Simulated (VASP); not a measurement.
# SiGe (P6_3mc) in VASP: notebook

Runs on SiGe. Level: r2SCAN. Tasks: single point.

Everything below comes from runs of VASP 6.6.1. Logs are shortened: lines on timing, memory, paths and dates and some standing lists are left out, and cuts for length are marked.

## (1) The cell of the first run

The structure is hexagonal, space group P6_3mc (No. 186). The conventional cell has a = 3.906 Å, b = 3.906 Å, c = 6.770 Å, α = 90.00°, β = 90.00°, γ = 120.00°. Ge (site symmetry 3m) has 4 Si at 2.42 to 2.51 Å within 3.2 Å. Within 3.2 Å of Si (site symmetry 3m) lie 4 Ge at 2.42 to 2.51 Å.

## (2) Single point, r2SCAN (uniaxial z strain +5.0%)

The input, POSCAR:

```
SiGe
1.0
    3.9064373067      0.0000000000      0.0000000000
   -1.9532186534      3.3830739459      0.0000000000
    0.0000000000      0.0000000000      6.7702015852
Ge Si
2 2
Direct
    0.3333333333      0.6666666667      0.0024786620
    0.6666666667      0.3333333333      0.5024786620
    0.3333333333      0.6666666667      0.3725213380
    0.6666666667      0.3333333333      0.8725213380
```

The input, INCAR.step1:

```
SYSTEM = SiGe
ALGO = Normal
EDIFF = 1E-4
ENCUT = 520
GGA = PE
ISMEAR = 0
LASPH = .True.
LCHARG = .False.
LREAL = .False.
LWAVE = .True.
NBANDS = 26
NELM = 60
PREC = Accurate
SIGMA = 0.01
```

The input, INCAR.step2:

```
SYSTEM = SiGe
ALGO = Normal
EDIFF = 1E-6
ENCUT = 520
ISIF = 2
ISMEAR = 0
ISTART = 1
LASPH = .True.
LCHARG = .False.
LMIXTAU = .True.
LREAL = .False.
LWAVE = .False.
METAGGA = R2SCAN
NBANDS = 26
NELM = 60
PREC = Accurate
SIGMA = 0.01
```

The input, KPOINTS:

```
k-points
0
Gamma
  12 12 4
  0 0 0
```

Potentials or basis: VASP PAW PBE potentials, release 64 (Ge_d, Si).

On the command line:

```sh
$ cat potpaw_PBE.64/Ge_d/POTCAR potpaw_PBE.64/Si/POTCAR > POTCAR
$ cp INCAR.step1 INCAR
$ mpirun -np 1 vasp_std > vasp.out
$ cp INCAR.step2 INCAR
$ mpirun -np 1 vasp_std > vasp.out
```

OUTCAR:

```text
SYSTEM = SiGe
   EDIFF = 1E-6
   ENCUT = 520
   ISIF = 2
   ISMEAR = 0
   ISTART = 1
   LASPH = .True.
   LREAL = .False.
   METAGGA = R2SCAN
   NELM = 60
   PREC = Accurate

 ion  position               nearest neighbor table
   1  0.333  0.667  0.002-   4 2.42   4 2.42   4 2.42   3 2.51
   2  0.667  0.333  0.502-   3 2.42   3 2.42   3 2.42   4 2.51
   3  0.333  0.667  0.373-   2 2.42   2 2.42   2 2.42   1 2.51
   4  0.667  0.333  0.873-   1 2.42   1 2.42   1 2.42   2 2.51

  LATTYP: Found a hexagonal cell.
 ALAT       =     3.9064373067
 C/A-ratio  =     1.7330885033

  Lattice vectors:

 A1 = (   3.9064373067,   0.0000000000,   0.0000000000)
 A2 = (  -1.9532186534,   3.3830739459,   0.0000000000)
 A3 = (   0.0000000000,   0.0000000000,   6.7702015852)

Analysis of symmetry for initial positions (statically):
=====================================================================
 Subroutine PRICEL returns:
 Original cell was already a primitive cell.

 Routine SETGRP: Setting up the symmetry group for a
 hexagonal supercell.

 Subroutine GETGRP returns: Found 12 space group operations
 (whereof  6 operations were pure point group operations)
 out of a pool of 24 trial point group operations.

The static configuration has the point symmetry C_3v.
 The point group associated with its full space group is C_6v.

Analysis of symmetry for dynamics (positions and initial velocities):
=====================================================================
 Subroutine PRICEL returns:
 Original cell was already a primitive cell.

 Routine SETGRP: Setting up the symmetry group for a
 hexagonal supercell.

 Subroutine GETGRP returns: Found 12 space group operations
 (whereof  6 operations were pure point group operations)
 out of a pool of 24 trial point group operations.

The dynamic configuration has the point symmetry C_3v.
 The point group associated with its full space group is C_6v.

 Subroutine INISYM returns: Found 12 space group operations
 (whereof  6 operations are pure point group operations),
 and found     1 'primitive' translations

----------------------------------------------------------------------------------------

                                     Primitive cell

  volume of cell :      89.4734

  direct lattice vectors                    reciprocal lattice vectors
     3.906437307  0.000000000  0.000000000     0.255987725  0.147794582  0.000000000
    -1.953218653  3.383073946  0.000000000     0.000000000  0.295589164  0.000000000
     0.000000000  0.000000000  6.770201585     0.000000000  0.000000000  0.147706089

  length of vectors
     3.906437307  3.906437307  6.770201585     0.295589164  0.295589164  0.147706089

  position of ions in fractional coordinates (direct lattice)
     0.333333333  0.666666667  0.002478662
     0.666666667  0.333333333  0.502478662
     0.333333333  0.666666667  0.372521338
     0.666666667  0.333333333  0.872521338

  ion indices of the primitive-cell ions
   primitive index   ion index
                 1           1
                 2           2
                 3           3
                 4           4

----------------------------------------------------------------------------------------

 KPOINTS: k-points

Automatic generation of k-mesh.
 Grid dimensions read from file:
 generate k-points for:   12   12    4

 Generating k-lattice:

  Cartesian coordinates                     Fractional coordinates (reciprocal lattice)
     0.021332310  0.012316215  0.000000000     0.083333333  0.000000000  0.000000000
     0.000000000  0.024632430  0.000000000     0.000000000  0.083333333  0.000000000
     0.000000000  0.000000000  0.036926522     0.000000000  0.000000000  0.250000000

  Length of vectors
     0.024632430  0.024632430  0.036926522

  Shift w.r.t. Gamma in fractional coordinates (k-lattice)
     0.000000000  0.000000000  0.000000000

 Subroutine IBZKPT returns following result:
 ===========================================

 Found     57 irreducible k-points:

 Following reciprocal coordinates:
            Coordinates               Weight
  0.000000  0.000000  0.000000      1.000000
  0.083333  0.000000  0.000000      6.000000
  0.166667 -0.000000  0.000000      6.000000
  0.250000 -0.000000  0.000000      6.000000
  0.333333 -0.000000  0.000000      6.000000
  0.416667  0.000000  0.000000      6.000000
[... 16 lines left out ...]
  0.250000 -0.000000  0.250000     12.000000
  0.333333 -0.000000  0.250000     12.000000
 [... further k-points ...]
   k-points           NKPTS =     57   k-points in BZ     NKDIM =     57   number of bands    NBANDS=     26
   number of dos      NEDOS =    301   number of ions     NIONS =      4
   total plane-waves  NPLWV =  45000
   dimension x,y,z NGX =    30 NGY =   30 NGZ =   50
   dimension x,y,z NGXF=    60 NGYF=   60 NGZF=  100
   ions per type =               2   2
   NGX,Y,Z   is equivalent  to a cutoff of  12.77, 12.77, 12.28 a.u.
   NGXF,Y,Z  is equivalent  to a cutoff of  25.53, 25.53, 24.56 a.u.
 SYSTEM =  SiGe
   PREC   = accura    normal or accurate (medium, high low for compatibility)
   ISTART =      1    job   : 0-new  1-cont  2-samecut
   ICHARG =      0    charge: 1-file 2-atom 10-const
   ISPIN  =      1    spin polarized calculation?
   LNONCOLLINEAR =      F non collinear calculations
   LSORBIT =      F    spin-orbit coupling
   LASPH  =      T    aspherical Exc in radial PAW
   ENCUT  =  520.0 eV  38.22 Ry    6.18 a.u.   7.26  7.26 12.59*2*pi/ulx,y,z
   NELM   =     60;   NELMIN=  2; NELMDL=  0     # of ELM steps
   EDIFF  = 0.1E-05   stopping-criterion for ELM
   LREAL  =      F    real-space projection
   EDIFFG = 0.1E-04   stopping-criterion for IOM
   NSW    =      0    number of steps for IOM
   IBRION =     -1    ionic relax: 0-MD 1-quasi-New 2-CG
   NFREE  =      0    steps in history (QN), initial steepest desc. (CG)
   ISIF   =      2    stress and relaxation
   ISYM   =      2    0-nonsym 1-usesym 2-fastsym
   POTIM  = 0.5000    time-step for ionic-motion
   TEBEG  =    0.0;   TEEND  =   0.0 temperature during run
   PSTRESS=    0.0 pullay stress
   NELECT =      36.0000    total number of electrons
   NUPDOWN=      -1.0000    fix difference up-down
   EMIN   =  10.00;   EMAX   =-10.00  energy-range for DOS
   EFERMI =   0.00;   METHOD = LEGACY
   ISMEAR =     0;   SIGMA  =   0.01  broadening in eV -4-tet -1-fermi 0-gaus
   EFERMI_NEDOS =   21; number of points for ismear=-14 and -15
   IALGO  =     38    algorithm
   IMIX   =      4    mixing-type and parameters
     AMIX     =   0.40;   BMIX     =  1.00
     AMIX_MAG =   1.60;   BMIX_MAG =  1.00
  volume/ion in A,a.u.               =      22.37       150.95
  Fermi-wavevector in a.u.,A,eV,Ry     =   1.208586  2.283897 19.873771  1.460681
  Thomas-Fermi vector in A             =   2.344190
   LORBIT       =      0    0 simple, 1 ext, 2 COOP (PROOUT), +10 PAW based schemes
   METAGGA = R2SCAN    functional components
   LHFCALC =     F    Hartree Fock is set to
   AEXX    =    0.0000 exact exchange contribution
   IVDW    =     0    specifies the selected vdW correction
   LEPSILON=     F    determine dielectric tensor
   LRPA    =     F    only Hartree local field effects (RPA)
 non-spin polarized calculation
 Gauss-broadening in eV      SIGMA  =   0.01
  energy-cutoff  :      520.00
  volume of cell :       89.47
 maximum number of plane-waves:      2438
 NGX is ok and might be reduce to    30

 number of electron      35.9999989 magnetization

 Free energy of the ion-electron system (eV)
  ---------------------------------------------------
  ext. energy  EPLUGINS =         0.00000000
  ---------------------------------------------------
  free energy    TOTEN  =       -45.05553335 eV

  energy without entropy =      -45.05553335  energy(sigma->0) =      -45.05553335

 E-fermi :   5.1115     XC(G=0): -10.1526

 val. band max:        5.0653717047   @ k =   0.0000   0.0000   0.0000
 cond. band min:       5.7119520143   @ k =   0.3333  -0.0000   0.2500
 fundamental gap:      0.6465803096
 Fermi energy:         5.1115484132

 k-point     1 :       0.0000    0.0000    0.0000
  band No.  band energies     occupation
      1     -20.2079      2.00000
      2     -20.2070      2.00000
      3     -20.2041      2.00000
      4     -20.2041      2.00000
      5     -20.2014      2.00000
      6     -20.2014      2.00000
[... 18 lines left out ...]
     25       9.5271      0.00000
     26      12.1817      0.00000

 k-point     2 :       0.0833    0.0000    0.0000
  band No.  band energies     occupation
      1     -20.2075      2.00000
      2     -20.2070      2.00000
      3     -20.2043      2.00000
      4     -20.2038      2.00000
      5     -20.2013      2.00000
      6     -20.2010      2.00000
[... 18 lines left out ...]
     25       9.8549      0.00000
     26      11.5420      0.00000

 k-point     3 :       0.1667   -0.0000    0.0000
  band No.  band energies     occupation
      1     -20.2074      2.00000
      2     -20.2063      2.00000
      3     -20.2049      2.00000
      4     -20.2030      2.00000
      5     -20.2007      2.00000
      6     -20.1999      2.00000
[... 18 lines left out ...]
     25      10.7005      0.00000
     26      10.7058      0.00000

 k-point     4 :       0.2500   -0.0000    0.0000
  band No.  band energies     occupation
      1     -20.2082      2.00000
      2     -20.2057      2.00000
      3     -20.2047      2.00000
      4     -20.2021      2.00000
      5     -20.1997      2.00000
      6     -20.1986      2.00000
[... 18 lines left out ...]
     25      11.8539      0.00000
     26      11.8579      0.00000
[... 496 lines left out ...]
      1     -20.2074      2.00000
      2     -20.2069      2.00000
      3     -20.2038      2.00000
      4     -20.2026      2.00000
      5     -20.2012      2.00000
      6     -20.2004      2.00000
[... 18 lines left out ...]
     25      10.3061      0.00000
     26      11.3731      0.00000

 k-point    23 :       0.2500   -0.0000    0.2500
  band No.  band energies     occupation
      1     -20.2082      2.00000
      2     -20.2070      2.00000
      3     -20.2031      2.00000
      4     -20.2016      2.00000
      5     -20.2001      2.00000
      6     -20.1991      2.00000
[... 18 lines left out ...]
     25      11.3596      0.00000
     26      11.6291      0.00000

 k-point    24 :       0.3333   -0.0000    0.2500
  band No.  band energies     occupation
      1     -20.2092      2.00000
      2     -20.2076      2.00000
      3     -20.2019      2.00000
      4     -20.2007      2.00000
      5     -20.1988      2.00000
      6     -20.1979      2.00000
[... 18 lines left out ...]
     25      12.3408      0.00000
     26      12.9320      0.00000

 [... further k-points ...]
[... 5 lines left out ...]
  --------------------------------------------------------------------------------------
  -------------------------------------------------------------------------------------
  Total       -0.6248031     -0.6248031     -4.9165186      0.0000000      0.0000000      0.0000000
  in kB      -11.1881901    -11.1881901    -88.0388415      0.0000000      0.0000000      0.0000000
  external PRESSURE =     -36.8050739 kB  Pullay stress =       0.0000000 kB

 VOLUME and BASIS-vectors are now :
 -----------------------------------------------------------------------------
  energy-cutoff  :      520.00
  volume of cell :       89.47
      direct lattice vectors                 reciprocal lattice vectors
     3.906437307  0.000000000  0.000000000     0.255987725  0.147794582  0.000000000
    -1.953218653  3.383073946  0.000000000     0.000000000  0.295589164  0.000000000
     0.000000000  0.000000000  6.770201585     0.000000000  0.000000000  0.147706089

 POSITION                                       TOTAL-FORCE (eV/Angst)
 -----------------------------------------------------------------------------------
     -0.00000      2.25538      0.01678         0.000000      0.000000      0.001659
      1.95322      1.12769      3.40188        -0.000000     -0.000000      0.001659
     -0.00000      2.25538      2.52204         0.000000     -0.000000     -0.001659
      1.95322      1.12769      5.90715        -0.000000      0.000000     -0.001659
 -----------------------------------------------------------------------------------
    total drift:                               -0.000000      0.000000      0.005014

  FREE ENERGIE OF THE ION-ELECTRON SYSTEM (eV)
  ---------------------------------------------------
  free  energy   TOTEN  =       -45.0555333456 eV

  energy  without entropy=      -45.0555333456  energy(sigma->0) =      -45.05553335
```

Wall time 6.5 min (1 thread of Oxide Virtual Turin-like, shared host); peak memory 0.25 GiB.

Results:

```yaml
Free_energy: -45.0555 eV
Pressure: -3.7 GPa
Band_gap_on_the_k_mesh: 0.65 eV (least direct gap 0.87 eV)
```

Caveat: the cell differs from its parent crystal (uniaxial z strain +5.0%); the stress differs along the axes, from -9 to -1 GPa; the structure was generated, so it needn't be the stable form of SiGe; semilocal functionals underestimate gaps, and a narrow one can read as zero; the PAW data sets were made with another functional, which shifts forces and pressure a little. A k mesh can miss the band edges.

[end of part 1 of 2]
